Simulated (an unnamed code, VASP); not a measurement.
Pb in VASP and in the unnamed code

```
CELL_PARAMETERS angstrom
-1.88068 1.88068 1.88068
1.88068 -1.88068 1.88068
1.88068 1.88068 -1.88068
ATOMIC_POSITIONS crystal
Pb 0.00000 0.00000 0.00000
```

Change from the starting cell: strain -0.050 along x and y, -0.050 along z, atoms carried along.

Alike in both runs: task single point; functional LDA; k mesh 18 × 18 × 18; occupations gaussian, width 0.15 eV; no spin polarisation.

|  | VASP | unnamed code |
| --- | --- | --- |
| version | VASP 6.6.1 | unnamed code |
| potentials or method | VASP PAW LDA potentials, release 64 (Pb_d) | scalar-relativistic, plane waves, PAW |
| plane-wave cutoff (eV) | 520 | 420 |
| valence electrons in the cell | 14 | 14 |

```tsv
	VASP	unnamed code	unnamed code less VASP
gap on the k mesh at the Fermi level (eV)	none	none	-
pressure (GPa)	5.3	5.2	-0.11
```

LDA's correlation is that of Perdew and Zunger in VASP and of Perdew and Wang (1992) in the unnamed code. A gap of «none» marks a metal or a gap that the smearing closes.

Neither program's run includes spin-orbit coupling.
